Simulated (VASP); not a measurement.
# CuI (F-43m) in VASP: single point with PBE

Aim: the single point of CuI with PBE.

Program: VASP 6.6.1. These are calculated values, not measurements. Logs are shortened: lines on timing, memory, paths and dates and some standing lists are left out, and cuts for length are marked.

## Step 1: The cell of the first run

Symmetry: F-43m, No. 216, cubic system. Conventional cell: a = 6.063 Å, b = 6.063 Å, c = 6.063 Å, α = 90.00°, β = 90.00°, γ = 90.00°. Cu (site symmetry -43m) has 4 I at 2.63 Å within 3.5 Å. Within 3.5 Å of I (site symmetry -43m) lie 4 Cu at 2.63 Å.

## Step 2: Single point, PBE

Contents of INCAR:

```
PREC = Accurate ; ENCUT = 600
EDIFF = 1E-6 ; ISMEAR = 0
SIGMA = 0.02 ; LREAL = F
LASPH = T ; NELM = 120
ALGO = Normal ; ISIF = 2
LWAVE = F ; LCHARG = F
GGA = PE ; NBANDS = 16
GGA_COMPAT = F
```

Contents of KPOINTS:

```
Automatic mesh
0
Gamma
  8 8 8
```

Contents of POSCAR:

```
CuI
1.0
    0.0000000000      3.0315000000      3.0315000000
    3.0315000000      0.0000000000      3.0315000000
    3.0315000000      3.0315000000      0.0000000000
Cu I
1 1
Direct
    0.2500000000      0.2500000000      0.2500000000
    0.0000000000      0.0000000000      0.0000000000
```

Potentials or basis: VASP PAW PBE potentials, release 64 (Cu, I).

Command:

```bash
> cat potpaw_PBE.64/Cu/POTCAR potpaw_PBE.64/I/POTCAR > POTCAR
> mpirun -np 1 vasp_std > vasp.out
```

OUTCAR:

```text
PREC = Accurate
   ENCUT = 600
   EDIFF = 1E-6
   ISMEAR = 0
   LREAL = F
   LASPH = T
   NELM = 120
   ISIF = 2
   GGA = PE

 ion  position               nearest neighbor table
   1  0.250  0.250  0.250-   2 2.63   2 2.63   2 2.63   2 2.63
   2  0.000  0.000  0.000-   1 2.63   1 2.63   1 2.63   1 2.63

  LATTYP: Found a face centered cubic cell.
 ALAT       =     6.0630000000

  Lattice vectors:

 A1 = (   0.0000000000,   3.0315000000,   3.0315000000)
 A2 = (   3.0315000000,   0.0000000000,   3.0315000000)
 A3 = (   3.0315000000,   3.0315000000,   0.0000000000)

Analysis of symmetry for initial positions (statically):
=====================================================================
 Subroutine PRICEL returns:
 Original cell was already a primitive cell.

 Routine SETGRP: Setting up the symmetry group for a
 face centered cubic supercell.

 Subroutine GETGRP returns: Found 24 space group operations
 (whereof 24 operations were pure point group operations)
 out of a pool of 48 trial point group operations.

The static configuration has the point symmetry T_d .

Analysis of symmetry for dynamics (positions and initial velocities):
=====================================================================
 Subroutine PRICEL returns:
 Original cell was already a primitive cell.

 Routine SETGRP: Setting up the symmetry group for a
 face centered cubic supercell.

 Subroutine GETGRP returns: Found 24 space group operations
 (whereof 24 operations were pure point group operations)
 out of a pool of 48 trial point group operations.

The dynamic configuration has the point symmetry T_d .

 Subroutine INISYM returns: Found 24 space group operations
 (whereof 24 operations are pure point group operations),
 and found     1 'primitive' translations

----------------------------------------------------------------------------------------

                                     Primitive cell

  volume of cell :      55.7189

  direct lattice vectors                    reciprocal lattice vectors
     0.000000000  3.031500000  3.031500000    -0.164934851  0.164934851  0.164934851
     3.031500000  0.000000000  3.031500000     0.164934851 -0.164934851  0.164934851
     3.031500000  3.031500000  0.000000000     0.164934851  0.164934851 -0.164934851

  length of vectors
     4.287188414  4.287188414  4.287188414     0.285675541  0.285675541  0.285675541

  position of ions in fractional coordinates (direct lattice)
     0.250000000  0.250000000  0.250000000
     0.000000000  0.000000000  0.000000000

  ion indices of the primitive-cell ions
   primitive index   ion index
                 1           1
                 2           2

----------------------------------------------------------------------------------------

 KPOINTS: Automatic mesh

Automatic generation of k-mesh.
 Grid dimensions read from file:
 generate k-points for:    8    8    8

 Generating k-lattice:

  Cartesian coordinates                     Fractional coordinates (reciprocal lattice)
    -0.020616856  0.020616856  0.020616856     0.125000000  0.000000000  0.000000000
     0.020616856 -0.020616856  0.020616856     0.000000000  0.125000000  0.000000000
     0.020616856  0.020616856 -0.020616856     0.000000000  0.000000000  0.125000000

  Length of vectors
     0.035709443  0.035709443  0.035709443

  Shift w.r.t. Gamma in fractional coordinates (k-lattice)
     0.000000000  0.000000000  0.000000000

 Subroutine IBZKPT returns following result:
 ===========================================

 Found     29 irreducible k-points:

 Following reciprocal coordinates:
            Coordinates               Weight
  0.000000  0.000000  0.000000      1.000000
  0.125000  0.000000  0.000000      8.000000
  0.250000  0.000000  0.000000      8.000000
  0.375000  0.000000  0.000000      8.000000
  0.500000  0.000000  0.000000      4.000000
  0.125000  0.125000  0.000000      6.000000
[... 16 lines left out ...]
  0.500000  0.250000  0.125000     48.000000
 -0.375000  0.250000  0.125000     24.000000
 [... further k-points ...]
   k-points           NKPTS =     29   k-points in BZ     NKDIM =     29   number of bands    NBANDS=     16
   number of dos      NEDOS =    301   number of ions     NIONS =      2
   total plane-waves  NPLWV =  46656
   dimension x,y,z NGX =    36 NGY =   36 NGZ =   36
   dimension x,y,z NGXF=    72 NGYF=   72 NGZF=   72
   ions per type =               1   1
   NGX,Y,Z   is equivalent  to a cutoff of  13.96, 13.96, 13.96 a.u.
   NGXF,Y,Z  is equivalent  to a cutoff of  27.92, 27.92, 27.92 a.u.
 SYSTEM =  unknown system
   PREC   = accura    normal or accurate (medium, high low for compatibility)
   ISTART =      0    job   : 0-new  1-cont  2-samecut
   ICHARG =      2    charge: 1-file 2-atom 10-const
   ISPIN  =      1    spin polarized calculation?
   LNONCOLLINEAR =      F non collinear calculations
   LSORBIT =      F    spin-orbit coupling
   LASPH  =      T    aspherical Exc in radial PAW
   ENCUT  =  600.0 eV  44.10 Ry    6.64 a.u.   8.56  8.56  8.56*2*pi/ulx,y,z
   NELM   =    120;   NELMIN=  2; NELMDL= -5     # of ELM steps
   EDIFF  = 0.1E-05   stopping-criterion for ELM
   LREAL  =      F    real-space projection
[... 7 lines left out ...]
   TEBEG  =    0.0;   TEEND  =   0.0 temperature during run
   PSTRESS=    0.0 pullay stress
   NELECT =      18.0000    total number of electrons
   NUPDOWN=      -1.0000    fix difference up-down
   EMIN   =  10.00;   EMAX   =-10.00  energy-range for DOS
   EFERMI =   0.00;   METHOD = LEGACY
   ISMEAR =     0;   SIGMA  =   0.02  broadening in eV -4-tet -1-fermi 0-gaus
   EFERMI_NEDOS =   21; number of points for ismear=-14 and -15
   IALGO  =     38    algorithm
   IMIX   =      4    mixing-type and parameters
     AMIX     =   0.40;   BMIX     =  1.00
     AMIX_MAG =   1.60;   BMIX_MAG =  1.00
  volume/ion in A,a.u.               =      27.86       188.00
  Fermi-wavevector in a.u.,A,eV,Ry     =   1.123306  2.122741 17.168055  1.261816
  Thomas-Fermi vector in A             =   2.259971
   LORBIT       =      0    0 simple, 1 ext, 2 COOP (PROOUT), +10 PAW based schemes
   GGA     = PE    functional components
   LHFCALC =     F    Hartree Fock is set to
   AEXX    =    0.0000 exact exchange contribution
   IVDW    =     0    specifies the selected vdW correction
   LEPSILON=     F    determine dielectric tensor
   LRPA    =     F    only Hartree local field effects (RPA)
 non-spin polarized calculation
 Gauss-broadening in eV      SIGMA  =   0.02
  energy-cutoff  :      600.00
  volume of cell :       55.72
 maximum number of plane-waves:      1880
 NGX is ok and might be reduce to    36

 number of electron      18.0000006 magnetization

 Free energy of the ion-electron system (eV)
  ---------------------------------------------------
  ext. energy  EPLUGINS =         0.00000000
  ---------------------------------------------------
  free energy    TOTEN  =        -5.56196612 eV

  energy without entropy =       -5.56196612  energy(sigma->0) =       -5.56196612

 E-fermi :   4.5449     XC(G=0):  -8.9371

 val. band max:        4.4301669045   @ k =   0.0000   0.0000   0.0000
 cond. band min:       5.5736204119   @ k =   0.0000   0.0000   0.0000
 fundamental gap:      1.1434535073
 Fermi energy:         4.5448560501

 k-point     1 :       0.0000    0.0000    0.0000
  band No.  band energies     occupation
      1      -9.5800      2.00000
      2       0.7917      2.00000
      3       0.7917      2.00000
      4       0.7917      2.00000
      5       2.5796      2.00000
      6       2.5796      2.00000
[... 8 lines left out ...]
     15      14.0074      0.00000
     16      14.0074      0.00000

 k-point     2 :       0.1250    0.0000    0.0000
  band No.  band energies     occupation
      1      -9.5076      2.00000
      2       0.4961      2.00000
      3       0.7974      2.00000
      4       0.7974      2.00000
      5       2.5735      2.00000
      6       2.5735      2.00000
[... 8 lines left out ...]
     15      13.3519      0.00000
     16      13.3653      0.00000

 k-point     3 :       0.2500    0.0000    0.0000
  band No.  band energies     occupation
      1      -9.3222      2.00000
      2      -0.2041      2.00000
      3       0.8080      2.00000
      4       0.8080      2.00000
      5       2.5706      2.00000
      6       2.5706      2.00000
[... 8 lines left out ...]
     15      13.1509      0.00000
     16      13.3536      0.00000

 k-point     4 :       0.3750    0.0000    0.0000
  band No.  band energies     occupation
      1      -9.1190      2.00000
      2      -0.8782      2.00000
      3       0.8137      2.00000
      4       0.8137      2.00000
      5       2.5901      2.00000
      6       2.5901      2.00000
[... 8 lines left out ...]
     15      14.0653      0.00000
     16      14.0653      0.00000

 k-point     5 :       0.5000    0.0000    0.0000
  band No.  band energies     occupation
      1      -9.0285      2.00000
      2      -1.1510      2.00000
      3       0.8144      2.00000
      4       0.8144      2.00000
      5       2.6075      2.00000
      6       2.6075      2.00000
[... 8 lines left out ...]
     15      15.3005      0.00000
     16      15.3005      0.00000

 k-point     6 :       0.1250    0.1250    0.0000
  band No.  band energies     occupation
      1      -9.4835      2.00000
      2       0.4590      2.00000
      3       0.7751      2.00000
      4       0.7751      2.00000
      5       2.5481      2.00000
      6       2.5923      2.00000
[... 8 lines left out ...]
     15      13.7824      0.00000
     16      14.1616      0.00000
[... 267 lines left out ...]
 k-point    21 :       0.5000    0.5000    0.0000
  band No.  band energies     occupation
      1      -8.8414      2.00000
      2      -1.1359      2.00000
      3       0.6827      2.00000
      4       0.6827      2.00000
      5       2.5551      2.00000
      6       2.6370      2.00000
[... 8 lines left out ...]
     15      15.7001      0.00000
     16      16.4507      0.00000

 k-point    22 :       0.3750    0.2500    0.1250
  band No.  band energies     occupation
      1      -9.1785      2.00000
      2      -0.4052      2.00000
      3       0.5750      2.00000
      4       0.7926      2.00000
      5       2.5106      2.00000
      6       2.6166      2.00000
[... 8 lines left out ...]
     15      14.7020      0.00000
     16      15.7512      0.00000

 k-point    23 :       0.5000    0.2500    0.1250
  band No.  band energies     occupation
      1      -9.0098      2.00000
      2      -0.7458      2.00000
      3       0.3508      2.00000
      4       0.7782      2.00000
      5       2.5334      2.00000
      6       2.5949      2.00000
[... 8 lines left out ...]
     15      15.0742      0.00000
     16      15.9061      0.00000

 k-point    24 :      -0.3750    0.2500    0.1250
  band No.  band energies     occupation
      1      -8.9358      2.00000
      2      -0.8909      2.00000
      3       0.2533      2.00000
      4       0.7651      2.00000
      5       2.5159      2.00000
      6       2.5909      2.00000
[... 8 lines left out ...]
     15      15.1785      0.00000
     16      15.7348      0.00000

 [... further k-points ...]
[... 5 lines left out ...]
  --------------------------------------------------------------------------------------
  -------------------------------------------------------------------------------------
  Total        0.1150947      0.1150947      0.1150947     -0.0000000      0.0000000      0.0000000
  in kB        3.3095061      3.3095061      3.3095061     -0.0000000      0.0000000      0.0000000
  external PRESSURE =       3.3095061 kB  Pullay stress =       0.0000000 kB

 VOLUME and BASIS-vectors are now :
 -----------------------------------------------------------------------------
  energy-cutoff  :      600.00
  volume of cell :       55.72
      direct lattice vectors                 reciprocal lattice vectors
     0.000000000  3.031500000  3.031500000    -0.164934851  0.164934851  0.164934851
     3.031500000  0.000000000  3.031500000     0.164934851 -0.164934851  0.164934851
     3.031500000  3.031500000  0.000000000     0.164934851  0.164934851 -0.164934851

 POSITION                                       TOTAL-FORCE (eV/Angst)
 -----------------------------------------------------------------------------------
      1.51575      1.51575      1.51575         0.000000      0.000000      0.000000
      0.00000      0.00000      0.00000        -0.000000     -0.000000     -0.000000
 -----------------------------------------------------------------------------------
    total drift:                                0.000000      0.000000      0.000000

  FREE ENERGIE OF THE ION-ELECTRON SYSTEM (eV)
  ---------------------------------------------------
  free  energy   TOTEN  =        -5.5619661230 eV

  energy  without entropy=       -5.5619661230  energy(sigma->0) =       -5.56196612
```

It took 35 s on 1 thread of Intel Xeon 8481C, shared host; peak memory 0.22 GiB.

Results:

```
Free energy            : -5.5620 eV
Pressure               : 0.3 GPa
Band gap on the k mesh : 1.14 eV
```

Levels at points of the mesh, in eV from the valence-band top:
| k point | band 7 | band 8 | band 9 | band 10 | band 11 | band 12 |
| --- | --- | --- | --- | --- | --- | --- |
| (0.00, 0.00, 0.00) | 0.00 | 0.00 | 0.00 | 1.14 | 4.87 | 4.87 |
| (0.50, 0.00, 0.00) | -1.78 | -0.71 | -0.71 | 2.16 | 5.41 | 5.41 |
| (0.50, 0.50, 0.00) | -1.76 | -1.50 | -1.50 | 2.72 | 2.91 | 9.19 |

Caveat: spin-orbit coupling is left out, which moves the levels of the heavy elements. A hybrid or GW would open this gap; PBE tends to underestimate it.
